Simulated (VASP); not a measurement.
ZrSiO4, 36 atoms in the cell. The typed cell holds 36 atoms: a = 6.616 Å, b = 6.616 Å, c = 10.113 Å, α = 109.09°, β = 109.09°, γ = 90.00°. 

```yaml
Program: VASP 6.6.1
Task: single point
Functional: PBEsol
Potentials_or_basis: VASP PAW PBE potentials, release 64 (Zr_sv, Si, O)
Cutoff: 600 eV
k_mesh: 2 × 2 × 2
Occupations: gaussian, width 0.02 eV
Spin: no spin polarisation
Dipole_correction: no
Further_INCAR_settings: LREAL = Auto; ALGO = Normal; EDIFF = 1e-06; NBANDS = 144
```

Potentials or basis: VASP PAW PBE potentials, release 64 (Zr_sv, Si, O).

Run with:

```bash
$ cat potpaw_PBE.64/Zr_sv/POTCAR potpaw_PBE.64/Si/POTCAR potpaw_PBE.64/O/POTCAR > POTCAR
$ mpirun -np 1 vasp_std > vasp.out
```

Hardware: 1 thread of Intel Xeon 8259CL, on a shared host.

Q: Estimate the wall time of this run.

A: Wall time 31 min on 1 thread of Intel Xeon 8259CL (shared host), peak memory 0.75 GiB. Counts: scf iterations 16, k points 8.
